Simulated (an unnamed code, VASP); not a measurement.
# C in VASP and in the unnamed code

The input INCAR:

```
SYSTEM = C
PREC = Accurate
ENCUT = 520
EDIFF = 1E-6
ISMEAR = 0
SIGMA = 0.05
LREAL = .False.
LASPH = .True.
NELM = 80
ALGO = Normal
ISIF = 2
LWAVE = .False.
LCHARG = .True.
GGA = PE
LELF = .True.
LVHAR = .True.
NBANDS = 11
```

KPOINTS

```
regular mesh
0
Gamma
  16 16 10
  0 0 0
```

The input POSCAR:

```
C
1.0
    2.1574218895     -1.2689017403      0.0039780890
    2.1574218895      1.2689017403      0.0039780890
   -1.3920331739      0.0000000000      3.5772784518
C
2
Direct
    0.8375177210      0.8375177210      0.0084757529
    0.1624822790      0.1624822790      0.9915242471
```

Input for the unnamed code:

```yaml
crystal:
  lattice:
    - [2.1574218895, -1.2689017403, 0.003978089]
    - [2.1574218895, 1.2689017403, 0.003978089]
    - [-1.3920331739, 0.0, 3.5772784518]
  atoms:
    - { symbol: C, position: [0.837517721, 0.837517721, 0.0084757529] }
    - { symbol: C, position: [0.162482279, 0.162482279, 0.9915242471] }
basis:
  ecutwfc: 420
kpoints:
  mp_grid: { grid: [16, 16, 10] }
hamiltonian:
  xc: pbe
scf:
  occupations: { method: gaussian, width: 0.05 }
output:
  forces: true
  stress: true
  eigenvalues: true
```

Alike in both runs: task single point; functional PBE; k mesh 16 × 16 × 10; occupations gaussian, width 0.05 eV; no spin polarisation.

```csv
,VASP,unnamed code
version,VASP 6.6.1,unnamed code
potentials or method,"VASP PAW PBE potentials, release 64 (C)","scalar-relativistic, plane waves, PAW"
plane-wave cutoff (eV),520,420
valence electrons in the cell,8,8
```

|  | VASP | unnamed code | unnamed code less VASP |
| --- | --- | --- | --- |
| gap on the k mesh at the Fermi level (eV) | 0.48 | 0.48 | 0.000 |
| least direct gap on the mesh (eV) | 0.48 | 0.48 | 0.000 |
| pressure (GPa) | -12.7 | -13.1 | -0.37 |
| traceless stress, the component that is largest in VASP (GPa) | -14.76 | -14.94 | -0.176 |
| rms of the force components (eV/Å) | 0.716 | 0.715 | -0.0005 |

Atom by atom the forces differ by 0.004 eV/Å (rms over components).

Cost of the runs:

|  | VASP | unnamed code |
| --- | --- | --- |
| wall time | not given | 16 s |
| run on | 1 core | 1 thread |
| processor | Intel Xeon 6975P-C (Granite Rapids) | not recorded |
| launch command | `mpirun -np 1 vasp_std > vasp.out` | `dft run input.yaml --threads 1 --pin off --max-ram 1331MiB --backend cpu --events-out ev --progress --plain --runs-dir out` |

Each time is that of a single run on a shared host, so it is rough. A time includes anything else that the run computed. The unnamed code was a development build.
